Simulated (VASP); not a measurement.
# Fe (Fd-3m) in VASP: further runs, part 2 of 2

VASP 6.6.1. The steps go on from the part before.

## Step 4: Single point, PBE (volume scaled by 0.88)

Contents of INCAR:

```
ALGO     = Normal         # electronic algorithm
EDIFF    = 1E-6           # SCF threshold, eV
ENCUT    = 520            # plane-wave cutoff, eV
GGA      = PE             # functional
ISIF     = 2              # what is computed and relaxed
ISMEAR   = -1             # smearing method
LASPH    = True           # aspherical terms in the spheres
LCHARG   = False          # write CHGCAR
LREAL    = False          # projectors in reciprocal space
LWAVE    = False          # write WAVECAR
NBANDS   = 15             # bands
NELM     = 60             # most SCF steps
PREC     = Accurate       # precision mode
SIGMA    = 0.1            # smearing width, eV
```

Contents of KPOINTS:

```
k-points
0
Gamma
  13 13 13
```

Contents of POSCAR:

```
Fe
1.0
    0.0000000000      2.3361040874      2.3361040874
    2.3361040874      0.0000000000      2.3361040874
    2.3361040874      2.3361040874      0.0000000000
Fe
2
Direct
    0.1250000000      0.1250000000      0.1250000000
    0.8750000000      0.8750000000      0.8750000000
```

Potentials or basis: VASP PAW PBE potentials, release 64 (Fe).

Run with:

```console
$ cat potpaw_PBE.64/Fe/POTCAR > POTCAR
$ mpirun -np 1 vasp_std > vasp.out
```

OUTCAR:

```text
EDIFF = 1E-6
   ENCUT = 520
   GGA = PE
   ISIF = 2
   ISMEAR = -1
   LASPH = True
   LREAL = False
   NELM = 60
   PREC = Accurate

 ion  position               nearest neighbor table
   1  0.125  0.125  0.125-   2 2.02   2 2.02   2 2.02   2 2.02
   2  0.875  0.875  0.875-   1 2.02   1 2.02   1 2.02   1 2.02

  LATTYP: Found a face centered cubic cell.
 ALAT       =     4.6722081748

  Lattice vectors:

 A1 = (   0.0000000000,   2.3361040874,   2.3361040874)
 A2 = (   2.3361040874,   0.0000000000,   2.3361040874)
 A3 = (   2.3361040874,   2.3361040874,   0.0000000000)

Analysis of symmetry for initial positions (statically):
=====================================================================
 Subroutine PRICEL returns:
 Original cell was already a primitive cell.

 Routine SETGRP: Setting up the symmetry group for a
 face centered cubic supercell.

 Subroutine GETGRP returns: Found 48 space group operations
 (whereof 12 operations were pure point group operations)
 out of a pool of 48 trial point group operations.

The static configuration has the point symmetry D_3d.
 The point group associated with its full space group is O_h .

Analysis of symmetry for dynamics (positions and initial velocities):
=====================================================================
 Subroutine PRICEL returns:
 Original cell was already a primitive cell.

 Routine SETGRP: Setting up the symmetry group for a
 face centered cubic supercell.

 Subroutine GETGRP returns: Found 48 space group operations
 (whereof 12 operations were pure point group operations)
 out of a pool of 48 trial point group operations.

The dynamic configuration has the point symmetry D_3d.
 The point group associated with its full space group is O_h .

 Subroutine INISYM returns: Found 48 space group operations
 (whereof 12 operations are pure point group operations),
 and found     1 'primitive' translations

[... 117 lines left out ...]
  Thomas-Fermi vector in A             =   2.524412
   LORBIT       =      0    0 simple, 1 ext, 2 COOP (PROOUT), +10 PAW based schemes
   GGA     = PE    functional components
   LHFCALC =     F    Hartree Fock is set to
   AEXX    =    0.0000 exact exchange contribution
   IVDW    =     0    specifies the selected vdW correction
   LEPSILON=     F    determine dielectric tensor
   LRPA    =     F    only Hartree local field effects (RPA)
 non-spin polarized calculation
  energy-cutoff  :      520.00
  volume of cell :       25.50
 maximum number of plane-waves:       701
 NGX is ok and might be reduce to    28
   NGX = 13   NGY = 13   NGZ = 13

 number of electron      16.0000003 magnetization

 Free energy of the ion-electron system (eV)
  ---------------------------------------------------
  ext. energy  EPLUGINS =         0.00000000
  ---------------------------------------------------
  free energy    TOTEN  =       -13.82805445 eV

  energy without entropy =      -13.75655254  energy(sigma->0) =      -13.79230350

 E-fermi :   4.7504     XC(G=0): -12.1775

 val. band max:        4.7155169399   @ k =   0.3846   0.3846   0.0000
 cond. band min:       4.7529462015   @ k =   0.3846   0.0000   0.0000
 fundamental gap:      0.0374292616
 Fermi energy:         4.7504157506

 k-point     1 :       0.0000    0.0000    0.0000
  band No.  band energies     occupation
      1      -2.5338      2.00000
      2       1.4796      2.00000
      3       1.4796      2.00000
      4       1.9402      2.00000
      5       1.9402      2.00000
      6       1.9402      2.00000
      7       4.2854      1.98106
      8       4.2854      1.98106
      9       4.2854      1.98106
     10       6.2354      0.00000
     11       6.2354      0.00000
     12      20.2915      0.00000
     13      20.2915      0.00000
     14      20.2915      0.00000
[... 401 lines left out ...]
      2       0.9020      2.00000
      3       1.8095      2.00000
      4       2.0374      2.00000
      5       2.1040      2.00000
      6       2.6826      2.00000
      7       3.3646      2.00000
      8       4.8455      0.55742
      9       4.9139      0.32645
     10       5.8276      0.00004
     11       6.2652      0.00000
     12       8.5561      0.00000
     13      14.5057      0.00000
     14      14.6041      0.00000
     15      17.5590      0.00000

 [... further k-points ...]
[... 5 lines left out ...]
  --------------------------------------------------------------------------------------
  -------------------------------------------------------------------------------------
  Total        3.6617069      3.6617069      3.6617069      0.0000000      0.0000000      0.0000000
  in kB      230.0846218    230.0846218    230.0846218      0.0000000      0.0000000      0.0000000
  external PRESSURE =     230.0846218 kB  Pullay stress =       0.0000000 kB

 VOLUME and BASIS-vectors are now :
 -----------------------------------------------------------------------------
  energy-cutoff  :      520.00
  volume of cell :       25.50
      direct lattice vectors                 reciprocal lattice vectors
     0.000000000  2.336104087  2.336104087    -0.214031559  0.214031559  0.214031559
     2.336104087  0.000000000  2.336104087     0.214031559 -0.214031559  0.214031559
     2.336104087  2.336104087  0.000000000     0.214031559  0.214031559 -0.214031559

 POSITION                                       TOTAL-FORCE (eV/Angst)
 -----------------------------------------------------------------------------------
      0.58403      0.58403      0.58403         0.000000      0.000000     -0.000000
      4.08818      4.08818      4.08818        -0.000000     -0.000000      0.000000
 -----------------------------------------------------------------------------------
    total drift:                                0.000000     -0.000000     -0.000000

  FREE ENERGIE OF THE ION-ELECTRON SYSTEM (eV)
  ---------------------------------------------------
  free  energy   TOTEN  =       -13.8280544529 eV

  energy  without entropy=      -13.7565525393  energy(sigma->0) =      -13.79230350
```

OSZICAR:

```text
N       E                     dE             d eps       ncg     rms          rms(c)
DAV:   1     0.816068322108E+02    0.81607E+02   -0.71952E+03  2552   0.135E+03
DAV:   2    -0.130448737042E+02   -0.94652E+02   -0.81846E+02  2527   0.237E+02
DAV:   3    -0.151672853199E+02   -0.21224E+01   -0.20585E+01  2933   0.522E+01
DAV:   4    -0.151826109713E+02   -0.15326E-01   -0.15323E-01  2926   0.384E+00
DAV:   5    -0.151828644068E+02   -0.25344E-03   -0.25343E-03  2996   0.491E-01    0.124E+01
DAV:   6    -0.140147191445E+02    0.11681E+01   -0.65245E+00  2940   0.507E+01    0.210E+00
DAV:   7    -0.138523419549E+02    0.16238E+00   -0.61679E-01  3066   0.154E+01    0.166E+00
DAV:   8    -0.138285492578E+02    0.23793E-01   -0.10604E-02  3478   0.163E+00    0.288E-01
DAV:   9    -0.138280720989E+02    0.47716E-03   -0.70473E-04  2733   0.225E-01    0.438E-02
DAV:  10    -0.138280571694E+02    0.14930E-04   -0.21327E-05  3082   0.772E-02    0.742E-03
DAV:  11    -0.138280539770E+02    0.31924E-05   -0.14306E-06  2376   0.146E-02    0.101E-03
DAV:  12    -0.138280544529E+02   -0.47592E-06   -0.61030E-08  1323   0.277E-03
   1 F= -.13828054E+02 E0= -.13792303E+02  d E =-.715019E-01
```

stdout:

```text
POSCAR found type information on POSCAR Fe
 POSCAR found :  1 types and       2 ions
 scaLAPACK will be used
 LDA part: xc-table for (Slater+PW92), standard interpolation
 POSCAR, INCAR and KPOINTS ok, starting setup
 FFT: planning ... GRIDC
 FFT: planning ... GRID_SOFT
 FFT: planning ... GRID
 WAVECAR not read
 entering main loop
```

It took 31 s on 1 thread of Intel Xeon 6975P-C, shared host; peak memory 0.17 GiB.

Results:

| Item | Value |
| --- | --- |
| Free energy | -13.8281 eV |
| Pressure | 23.0 GPa |
| Band gap on the k mesh | zero (band 8 reaches 5.18 eV, above the bottom of band 9 at 4.26 eV) |

Caveat: the run has no spin polarisation. Spin polarisation is off, so any magnetic state and its effect on volume and gap are missing.

## Step 5: Single point, PBE (volume scaled by 0.92)

Contents of INCAR:

```
SYSTEM = Fe
ALGO = Normal
EDIFF = 1E-6
ENCUT = 520
GGA = PE
ISIF = 2
ISMEAR = -1
LASPH = .TRUE.
LCHARG = .FALSE.
LREAL = .FALSE.
LWAVE = .FALSE.
NBANDS = 15
NELM = 60
PREC = Accurate
SIGMA = 0.1
```

Contents of KPOINTS:

```
k-points
0
G
  13 13 13
  0 0 0
```

Contents of POSCAR:

```
Fe
1.0
    0.0000000000      2.3709764539      2.3709764539
    2.3709764539      0.0000000000      2.3709764539
    2.3709764539      2.3709764539      0.0000000000
Fe
2
Direct
    0.1250000000      0.1250000000      0.1250000000
    0.8750000000      0.8750000000      0.8750000000
```

Run with:

```console
$ cat potpaw_PBE.64/Fe/POTCAR > POTCAR
$ mpirun -np 1 vasp_std > vasp.out
```

It used 26 s of CPU time on 1 thread of Intel Xeon 6975P-C, on a shared host.

It converged, with:

* Free energy: -13.9572 eV
* Pressure: 13.1 GPa
* Band gap on the k mesh: zero (band 8 reaches 4.74 eV, above the bottom of band 9 at 3.87 eV)

Levels at points of the mesh, in eV from the Fermi level:
```tsv
k point	band 6	band 7	band 8	band 9	band 10	band 11
(0.00, 0.00, 0.00)	-2.68	-0.44	-0.44	-0.44	1.39	1.39
```

Caveat: the run has no spin polarisation. Spin polarisation is off, so any magnetic state and its effect on volume and gap are missing.

## Step 6: Summary

| cell | k mesh | gap on the mesh (eV) | pressure (GPa) |
| --- | --- | --- | --- |
| a = 3.448 Å, angles 60.0°, 2 atoms | 11 × 11 × 11 | none | -1.4 |
| a = 3.304 Å, angles 60.0°, 2 atoms | 13 × 13 × 13 | none | 23.0 |
| a = 3.353 Å, angles 60.0°, 2 atoms | 13 × 13 × 13 | none | 13.1 |

Alike in all rows: task single point; level PBE; potentials or basis VASP PAW PBE potentials, release 64 (Fe); no spin polarisation; cutoff (eV) 520; smearing fermi-dirac 0.1 eV.

Caveats: the run has no spin polarisation.

Absolute energies hang on the potentials; compare differences alone.
